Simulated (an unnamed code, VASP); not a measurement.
**One calculation of Rb, two programs**

```
Rb
1.0
     5.11570    0.00000    0.00000
    -2.55785    4.43033    0.00000
     0.00000    0.00000   16.87988
Rb
4
Direct
  0.00000 0.00000 0.00000
  0.00000 0.00000 0.50000
  0.33333 0.66667 0.25000
  0.66667 0.33333 0.75000
```

Alike in both runs: task single point; functional BLYP; k mesh 8 × 8 × 3; occupations fermi-dirac, width 0.1 eV; no spin polarisation.

```csv
,VASP,unnamed code
version,VASP 6.6.1,unnamed code
potentials or method,"VASP PAW PBE potentials, release 64 (Rb_sv)","plane waves (420 eV) with PAW, scalar-relativistic"
plane-wave cutoff (eV),520,420
valence electrons in the cell,36,36
```

```tsv
	VASP	unnamed code	unnamed code less VASP
pressure (GPa)	0.0	0.0	0.00
```

VASP's potentials were made for PBE, not for BLYP.
